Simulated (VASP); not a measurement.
Write the native input for VASP 6.6.1 that does the following.

- Task: relaxation of cell and atoms
- Functional: PBE
- Potentials or basis: VASP PAW PBE potentials, release 64 (Ge_d, Si)
- Cutoff: 600 eV
- k mesh: 6 × 6 × 6
- Occupations: fermi-dirac, width 0.02 eV
- Spin: no spin polarisation
- Dipole correction: no
- Further INCAR settings: ALGO = Normal; EDIFF = 1e-06; IBRION = 2; EDIFFG = -0.005; NSW = 80; ISIF = 3

The structure of SiGe lies in POSCAR:

```
SiGe
1.0
    3.9803045614      0.0000000000      0.0000000000
   -1.9901522807      3.4470448650      0.0000000000
    0.0000000000      0.0000000000      4.9751163000
Ge Si
2 2
Direct
    0.3333333333      0.6666666667      0.2500000000
    0.6666666667      0.3333333333      0.7500000000
    0.6666666667      0.3333333333      0.2500000000
    0.3333333333      0.6666666667      0.7500000000
```

The input as run:

INCAR

```
ALGO     = Normal         # electronic algorithm
EDIFF    = 1E-6           # SCF threshold, eV
EDIFFG   = -0.005         # ionic threshold
ENCUT    = 600            # plane-wave cutoff, eV
GGA      = PE             # functional
IBRION   = 2              # ionic algorithm
ISIF     = 3              # what is computed and relaxed
ISMEAR   = -1             # smearing method
LASPH    = T              # aspherical terms in the spheres
LCHARG   = F              # write CHGCAR
LREAL    = F              # projectors in reciprocal space
LWAVE    = F              # write WAVECAR
NELM     = 100            # most SCF steps
NSW      = 80             # ionic steps
PREC     = Accurate       # precision mode
SIGMA    = 0.02           # smearing width, eV
```

KPOINTS

```
k-points
0
Gamma
  6 6 6
```

Potentials or basis: VASP PAW PBE potentials, release 64 (Ge_d, Si).

Command:

```console
$ cat potpaw_PBE.64/Ge_d/POTCAR potpaw_PBE.64/Si/POTCAR > POTCAR
$ mpirun -np 1 vasp_std > vasp.out
```

Results of the run:

```json
{"Relaxed volume": "21.41 Å³/atom", "Relaxed cell": "a = 4.233 Å, b = 4.233 Å, c = 5.518 Å, α = 90.00°, β = 90.00°, γ = 120.00°", "Space group after relaxing (to 0.1 Å)": "P6_3/mmc (No. 194)", "Energy gained by relaxing": "291.8 meV/atom", "Ionic steps": "9", "Pressure after relaxing": "0.0 GPa", "Band gap on the k mesh": "zero (bands 18 and 19 overlap by 2.36 eV)"}
```

Caveat: the volume moved by over 15 % at a fixed basis, so the end points are rough.

Run time: 120 s on 1 thread of Intel(R) Xeon(R) 6975P-C (Granite Rapids), with other jobs on the host, peak memory 0.22 GiB.
